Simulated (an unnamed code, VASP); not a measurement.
**Sn in VASP and in the unnamed code**

The input INCAR:

```
SYSTEM = Sn
PREC = Accurate
ENCUT = 600
EDIFF = 1E-6
ISMEAR = -1
SIGMA = 0.05
LREAL = .False.
LASPH = .True.
NELM = 80
ALGO = Fast
ISIF = 3
LWAVE = .False.
LCHARG = .False.
GGA = B5
ALDAX = 1.0
AGGAX = 1.0
AGGAC = 1.0
ALDAC = 0.0
IVDW = 12
VDW_S6 = 1.0
VDW_S8 = 2.6996
VDW_A1 = 0.4298
VDW_A2 = 4.2359
IBRION = 2
NSW = 60
EDIFFG = -0.01
```

The input KPOINTS:

```
regular mesh
0
Gamma
  9 9 9
  0 0 0
```

The input POSCAR:

```
Sn
1.0
   -2.9401404553      2.9401404553      1.5993019889
    2.9401404553     -2.9401404553      1.5993019889
    2.9401404553      2.9401404553     -1.5993019889
Sn
2
Direct
    0.0000000000      0.0000000000      0.0000000000
    0.7500000000      0.2500000000      0.5000000000
```

Contents of input.yaml:

```yaml
crystal:
  lattice:
    - [-2.9401404553, 2.9401404553, 1.5993019889]
    - [2.9401404553, -2.9401404553, 1.5993019889]
    - [2.9401404553, 2.9401404553, -1.5993019889]
  atoms:
    - { symbol: Sn, position: [0.0, 0.0, 0.0] }
    - { symbol: Sn, position: [0.75, 0.25, 0.5] }
hamiltonian:
  xc: blyp
  pseudopotentials: { kind: paw }
  dispersion: d3bj
kpoints:
  mp_grid: { grid: [9, 9, 9] }
scf:
  occupations: { method: fermi_dirac, width: 0.05 }
output:
  forces: true
  stress: true
  write_density: true
  write_potential: true
  elf: true
  volumetric_format: npy
relax:
  f_tol: 0.01
  max_steps: 40
  cell: { stress_tol: 0.05 }
```

Alike in both runs: task relaxation of cell and atoms; functional BLYP; dispersion D3(BJ); k mesh 9 × 9 × 9; occupations fermi-dirac, width 0.05 eV; no spin polarisation.

|  | VASP | unnamed code |
| --- | --- | --- |
| version | VASP 6.6.1 | unnamed code |
| potentials or method | VASP PAW PBE potentials, release 64 (Sn_d) | unnamed-code PAW |
| plane-wave cutoff (eV) | 600 | 420 |
| valence electrons in the cell | 28 | 28 |

```tsv
	VASP	unnamed code	unnamed code less VASP
gap on the k mesh at the Fermi level, each at its own relaxed structure (eV)	none	none	-
relaxed volume (Å³/atom)	27.91	27.90	-0.005
relaxed length of the cell vector where the two differ most in proportion (Å)	4.472	4.472	0.0000
```

VASP's potentials were made for PBE, not for BLYP. A gap of «none» marks a metal or a gap that the smearing closes.

Noted on the unnamed code's run: the plane-wave basis is chosen anew once the cell has moved, so the energies of steps on either side of that aren't comparable.

Time and hardware:

|  | VASP | unnamed code |
| --- | --- | --- |
| wall time | not given | 31 s |
| run on | 1 core | 2 threads |
| processor | Intel Xeon 8259CL | Intel Xeon at 2.5 GHz (Skylake/Cascade Lake) |
| launch command | `mpirun -np 1 vasp_std > vasp.out` | `dft run input.yaml --threads 2 --pin off --max-ram 5632MiB --backend cpu --events-out ev --progress --plain --runs-dir out` |

Each run was timed once on a shared host, so it is rough. The unnamed code's time covers its whole relaxation, of 4 steps. The unnamed code was a development build.
